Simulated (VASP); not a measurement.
# MgSe (lda) (F-43m) in VASP: notebook, part 2 of 2

VASP 6.6.1. The steps go on from the part before.

### Step 4. Single point, LDA

This run uses another cell than the first one, of 25.30 Å³/atom, 0.981 times its volume.

INCAR reads:

```
  PREC = Accurate
  ENCUT = 600
  EDIFF = 1E-6
  ISMEAR = 0
  SIGMA = 0.02
  LREAL = False
  LASPH = True
  NELM = 120
  ALGO = Normal
  ISIF = 2
  LWAVE = False
  LCHARG = True
  GGA = CA
  LELF = True
  LVHAR = True
  NBANDS = 11
  GGA_COMPAT = False
```

KPOINTS reads:

```
Automatic mesh
0
Gamma
  8 8 8
```

POSCAR reads:

```
MgSe
1.0
    0.0000000000      2.9357681400      2.9357681400
    2.9357681400      0.0000000000      2.9357681400
    2.9357681400      2.9357681400      0.0000000000
Mg Se
1 1
Direct
    0.0000000000      0.0000000000      0.0000000000
    0.2500000000      0.2500000000      0.2500000000
```

Potentials or basis: VASP PAW LDA potentials, release 64 (Mg, Se).

Run with:

```console
> cat potpaw_LDA.64/Mg/POTCAR potpaw_LDA.64/Se/POTCAR > POTCAR
> mpirun -np 1 vasp_std > vasp.out
```

OUTCAR:

```text
PREC = Accurate
   ENCUT = 600
   EDIFF = 1E-6
   ISMEAR = 0
   LREAL = False
   LASPH = True
   NELM = 120
   ISIF = 2
   GGA = CA

 ion  position               nearest neighbor table
   1  0.000  0.000  0.000-   2 2.54   2 2.54   2 2.54   2 2.54
   2  0.250  0.250  0.250-   1 2.54   1 2.54   1 2.54   1 2.54

  LATTYP: Found a face centered cubic cell.
 ALAT       =     5.8715362800

  Lattice vectors:

 A1 = (   0.0000000000,   2.9357681400,   2.9357681400)
 A2 = (   2.9357681400,   0.0000000000,   2.9357681400)
 A3 = (   2.9357681400,   2.9357681400,   0.0000000000)

Analysis of symmetry for initial positions (statically):
=====================================================================
 Subroutine PRICEL returns:
 Original cell was already a primitive cell.

 Routine SETGRP: Setting up the symmetry group for a
 face centered cubic supercell.

 Subroutine GETGRP returns: Found 24 space group operations
 (whereof 24 operations were pure point group operations)
 out of a pool of 48 trial point group operations.

The static configuration has the point symmetry T_d .

Analysis of symmetry for dynamics (positions and initial velocities):
=====================================================================
 Subroutine PRICEL returns:
 Original cell was already a primitive cell.

 Routine SETGRP: Setting up the symmetry group for a
 face centered cubic supercell.

 Subroutine GETGRP returns: Found 24 space group operations
 (whereof 24 operations were pure point group operations)
 out of a pool of 48 trial point group operations.

The dynamic configuration has the point symmetry T_d .

 Subroutine INISYM returns: Found 24 space group operations
 (whereof 24 operations are pure point group operations),
 and found     1 'primitive' translations

----------------------------------------------------------------------------------------

                                     Primitive cell

  volume of cell :      50.6052

  direct lattice vectors                    reciprocal lattice vectors
     0.000000000  2.935768140  2.935768140    -0.170313177  0.170313177  0.170313177
     2.935768140  0.000000000  2.935768140     0.170313177 -0.170313177  0.170313177
     2.935768140  2.935768140  0.000000000     0.170313177  0.170313177 -0.170313177

  length of vectors
     4.151803120  4.151803120  4.151803120     0.294991076  0.294991076  0.294991076

  position of ions in fractional coordinates (direct lattice)
     0.000000000  0.000000000  0.000000000
     0.250000000  0.250000000  0.250000000

  ion indices of the primitive-cell ions
   primitive index   ion index
                 1           1
                 2           2

----------------------------------------------------------------------------------------

 KPOINTS: Automatic mesh

Automatic generation of k-mesh.
 Grid dimensions read from file:
 generate k-points for:    8    8    8

 Generating k-lattice:

  Cartesian coordinates                     Fractional coordinates (reciprocal lattice)
    -0.021289147  0.021289147  0.021289147     0.125000000  0.000000000  0.000000000
     0.021289147 -0.021289147  0.021289147     0.000000000  0.125000000  0.000000000
     0.021289147  0.021289147 -0.021289147     0.000000000  0.000000000  0.125000000

  Length of vectors
     0.036873885  0.036873885  0.036873885

  Shift w.r.t. Gamma in fractional coordinates (k-lattice)
     0.000000000  0.000000000  0.000000000

 Subroutine IBZKPT returns following result:
 ===========================================

 Found     29 irreducible k-points:

 Following reciprocal coordinates:
            Coordinates               Weight
  0.000000  0.000000  0.000000      1.000000
  0.125000  0.000000  0.000000      8.000000
  0.250000  0.000000  0.000000      8.000000
  0.375000  0.000000  0.000000      8.000000
  0.500000  0.000000  0.000000      4.000000
  0.125000  0.125000  0.000000      6.000000
[... 16 lines left out ...]
  0.500000  0.250000  0.125000     48.000000
 -0.375000  0.250000  0.125000     24.000000
 [... further k-points ...]
   k-points           NKPTS =     29   k-points in BZ     NKDIM =     29   number of bands    NBANDS=     11
   number of dos      NEDOS =    301   number of ions     NIONS =      2
   total plane-waves  NPLWV =  46656
   dimension x,y,z NGX =    36 NGY =   36 NGZ =   36
   dimension x,y,z NGXF=    72 NGYF=   72 NGZF=   72
   ions per type =               1   1
   NGX,Y,Z   is equivalent  to a cutoff of  14.42, 14.42, 14.42 a.u.
   NGXF,Y,Z  is equivalent  to a cutoff of  28.83, 28.83, 28.83 a.u.
 SYSTEM =  unknown system
   PREC   = accura    normal or accurate (medium, high low for compatibility)
   ISTART =      0    job   : 0-new  1-cont  2-samecut
   ICHARG =      2    charge: 1-file 2-atom 10-const
   ISPIN  =      1    spin polarized calculation?
   LNONCOLLINEAR =      F non collinear calculations
   LSORBIT =      F    spin-orbit coupling
   LASPH  =      T    aspherical Exc in radial PAW
   ENCUT  =  600.0 eV  44.10 Ry    6.64 a.u.   8.29  8.29  8.29*2*pi/ulx,y,z
   NELM   =    120;   NELMIN=  2; NELMDL= -5     # of ELM steps
   EDIFF  = 0.1E-05   stopping-criterion for ELM
   LREAL  =      F    real-space projection
   EDIFFG = 0.1E-04   stopping-criterion for IOM
   NSW    =      0    number of steps for IOM
   IBRION =     -1    ionic relax: 0-MD 1-quasi-New 2-CG
   NFREE  =      0    steps in history (QN), initial steepest desc. (CG)
   ISIF   =      2    stress and relaxation
   ISYM   =      2    0-nonsym 1-usesym 2-fastsym
   POTIM  = 0.5000    time-step for ionic-motion
   TEBEG  =    0.0;   TEEND  =   0.0 temperature during run
   PSTRESS=    0.0 pullay stress
   NELECT =       8.0000    total number of electrons
   NUPDOWN=      -1.0000    fix difference up-down
   EMIN   =  10.00;   EMAX   =-10.00  energy-range for DOS
   EFERMI =   0.00;   METHOD = LEGACY
   ISMEAR =     0;   SIGMA  =   0.02  broadening in eV -4-tet -1-fermi 0-gaus
   EFERMI_NEDOS =   21; number of points for ismear=-14 and -15
   IALGO  =     38    algorithm
   IMIX   =      4    mixing-type and parameters
     AMIX     =   0.40;   BMIX     =  1.00
     AMIX_MAG =   1.60;   BMIX_MAG =  1.00
  volume/ion in A,a.u.               =      25.30       170.75
  Fermi-wavevector in a.u.,A,eV,Ry     =   0.885197  1.672779 10.661158  0.783573
  Thomas-Fermi vector in A             =   2.006198
   LORBIT       =      0    0 simple, 1 ext, 2 COOP (PROOUT), +10 PAW based schemes
   GGA     = CA    functional components
   LHFCALC =     F    Hartree Fock is set to
   AEXX    =    0.0000 exact exchange contribution
   IVDW    =     0    specifies the selected vdW correction
   LEPSILON=     F    determine dielectric tensor
   LRPA    =     F    only Hartree local field effects (RPA)
 non-spin polarized calculation
 Gauss-broadening in eV      SIGMA  =   0.02
  energy-cutoff  :      600.00
  volume of cell :       50.61
 maximum number of plane-waves:      1708
 NGX is ok and might be reduce to    36
   NGX = 17   NGY = 17   NGZ = 17

 number of electron       8.0000000 magnetization

 Free energy of the ion-electron system (eV)
  ---------------------------------------------------
  ext. energy  EPLUGINS =         0.00000000
  ---------------------------------------------------
  free energy    TOTEN  =        -8.47059855 eV

  energy without entropy =       -8.47059855  energy(sigma->0) =       -8.47059855

 E-fermi :   0.9394     XC(G=0):  -8.6602

 val. band max:        0.8041780342   @ k =   0.0000   0.0000   0.0000
 cond. band min:       3.3700147522   @ k =   0.0000   0.0000   0.0000
 fundamental gap:      2.5658367181
 Fermi energy:         0.9394072606

 k-point     1 :       0.0000    0.0000    0.0000
  band No.  band energies     occupation
      1     -10.9637      2.00000
      2       0.8042      2.00000
      3       0.8042      2.00000
      4       0.8042      2.00000
      5       3.3700      0.00000
      6       7.8845      0.00000
      7       7.8845      0.00000
      8       7.8845      0.00000
      9      11.1381      0.00000
     10      11.1381      0.00000
     11      12.4375      0.00000
[... 309 lines left out ...]
 k-point    24 :      -0.3750    0.2500    0.1250
  band No.  band energies     occupation
      1     -10.2508      2.00000
      2      -2.2474      2.00000
      3      -0.6803      2.00000
      4       0.0502      2.00000
      5       6.1627      0.00000
      6       6.5440      0.00000
      7       8.9183      0.00000
      8       9.1408      0.00000
      9      11.0836      0.00000
     10      12.7309      0.00000
     11      14.3310      0.00000

 [... further k-points ...]
[... 5 lines left out ...]
  --------------------------------------------------------------------------------------
  -------------------------------------------------------------------------------------
  Total       -0.0510221     -0.0510221     -0.0510221      0.0000000      0.0000000      0.0000000
  in kB       -1.6153747     -1.6153747     -1.6153747      0.0000000      0.0000000      0.0000000
  external PRESSURE =      -1.6153747 kB  Pullay stress =       0.0000000 kB

 VOLUME and BASIS-vectors are now :
 -----------------------------------------------------------------------------
  energy-cutoff  :      600.00
  volume of cell :       50.61
      direct lattice vectors                 reciprocal lattice vectors
     0.000000000  2.935768140  2.935768140    -0.170313177  0.170313177  0.170313177
     2.935768140  0.000000000  2.935768140     0.170313177 -0.170313177  0.170313177
     2.935768140  2.935768140  0.000000000     0.170313177  0.170313177 -0.170313177

 POSITION                                       TOTAL-FORCE (eV/Angst)
 -----------------------------------------------------------------------------------
      0.00000      0.00000      0.00000        -0.000000     -0.000000     -0.000000
      1.46788      1.46788      1.46788         0.000000      0.000000      0.000000
 -----------------------------------------------------------------------------------
    total drift:                                0.000000      0.000000      0.000000

  FREE ENERGIE OF THE ION-ELECTRON SYSTEM (eV)
  ---------------------------------------------------
  free  energy   TOTEN  =        -8.4705985475 eV

  energy  without entropy=       -8.4705985475  energy(sigma->0) =       -8.47059855
```

stdout:

```text
POSCAR found type information on POSCAR MgSe
 POSCAR found :  2 types and       2 ions
 scaLAPACK will be used
 LDA part: xc-table for (Slater(with rela. corr.)+CA(PZ))
 , standard interpolation
 POSCAR, INCAR and KPOINTS ok, starting setup
 FFT: planning ... GRIDC
 FFT: planning ... GRID_SOFT
 FFT: planning ... GRID
 WAVECAR not read
 entering main loop
```

Wall time 16 s (1 thread of Intel Xeon Platinum 8488C (Sapphire Rapids), shared host); peak memory 0.18 GiB.

What came out:

```yaml
Free_energy: -8.4706 eV
Pressure: -0.2 GPa
Band_gap_on_the_k_mesh: 2.57 eV, direct
```

Expect the measured gap to be larger: semilocal functionals such as LDA lack the derivative discontinuity.
